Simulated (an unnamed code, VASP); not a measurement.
# SiGe: VASP beside the unnamed code

File INCAR:

```
SYSTEM = SiGe
ALGO     = Normal         ! electronic algorithm
DIPOL    = 0.5 0.5 0.257
EDIFF    = 1E-6           ! SCF threshold, eV
ENCUT    = 410            ! plane-wave cutoff, eV
GGA      = PE             ! functional
GGA_COMPAT= .False.      
IDIPOL   = 3            
ISIF     = 2              ! what is computed and relaxed
ISMEAR   = 0              ! smearing method
IVDW     = 12             ! dispersion correction
LASPH    = .True.         ! aspherical terms in the spheres
LCHARG   = .False.        ! write CHGCAR
LDIPOL   = .True.       
LREAL    = .False.        ! projectors in reciprocal space
LWAVE    = .False.        ! write WAVECAR
NBANDS   = 16             ! bands
NELM     = 120            ! most SCF steps
NELMDL   = -8           
PREC     = Accurate       ! precision mode
SIGMA    = 0.1            ! smearing width, eV
```

KPOINTS

```
k-points
0
Gamma
  9 9 1
  0 0 0
```

The input POSCAR:

```
SiGe
1.0
    3.9206517267      0.0000000000      0.0000000000
   -1.9603258633      3.3953839947      0.0000000000
    0.0000000000      0.0000000000     18.6760188438
Si Ge
1 1
Direct
    0.3333333333      0.6666666667      0.2724354406
    0.6666666667      0.3333333333      0.2409507100
```

Input for the unnamed code:

```yaml
crystal:
  lattice:
    - [3.9206516688, 0.0, 0.0]
    - [-1.9603258344, 3.3953839446, 0.0]
    - [0.0, 0.0, 18.6760188852]
  atoms:
    - { symbol: Si, position: [0.3333333333, 0.6666666667, 0.2724354411] }
    - { symbol: Ge, position: [0.6666666667, 0.3333333333, 0.2409507094] }
basis:
  ecutwfc: 420
kpoints:
  mp_grid: { grid: [9, 9, 1] }
hamiltonian:
  xc: pbe
  pseudopotentials: { kind: paw, paw: { folder: soft_1 } }
  dispersion: d3bj
scf:
  occupations: { method: gaussian, width: 0.1 }
output:
  forces: true
  eigenvalues: true
efield:
  axis: 3
  dipole_correction: true
  ramp_width: 0.04
```

Alike in both runs: task single point; functional PBE; dispersion D3(BJ); k mesh 9 × 9 × 1; occupations gaussian, width 0.1 eV; no spin polarisation.

|  | VASP | unnamed code |
| --- | --- | --- |
| version | VASP 6.6.1 | unnamed code |
| potentials or method | VASP PAW PBE potentials, release 64 (Si, Ge_d), cutoff 410 eV | scalar-relativistic, plane waves, PAW |
| valence electrons in the cell | 18 | 18 |

|  | VASP | unnamed code | unnamed code less VASP |
| --- | --- | --- | --- |
| gap on the k mesh at the Fermi level (eV) | 0.01 | 0.01 | +0.001 |
| least direct gap on the mesh (eV) | 0.01 | 0.01 | +0.001 |
| rms of the force components (eV/Å) | 0.005 | 0.000 | -0.0041 |

Atom by atom the forces differ by 0.005 eV/Å (rms over components).

Time and hardware:

|  | VASP | unnamed code |
| --- | --- | --- |
| wall time | not given | 3.5 s |
| run on | 1 core | 1 thread |
| processor | Intel Xeon Platinum 8259CL (Skylake/Cascade Lake) | Arm Neoverse V2 |
| launch command | `mpirun -np 1 vasp_std > vasp.out` | `dft run input.yaml --threads 1 --pin off --max-ram 3072MiB --backend cpu --events-out ev --progress --plain --runs-dir out` |

Each run was timed once on a shared host, so it is rough. A run may also have computed things that aren't shown. The unnamed code was a development build. These times show the scale of the cost.
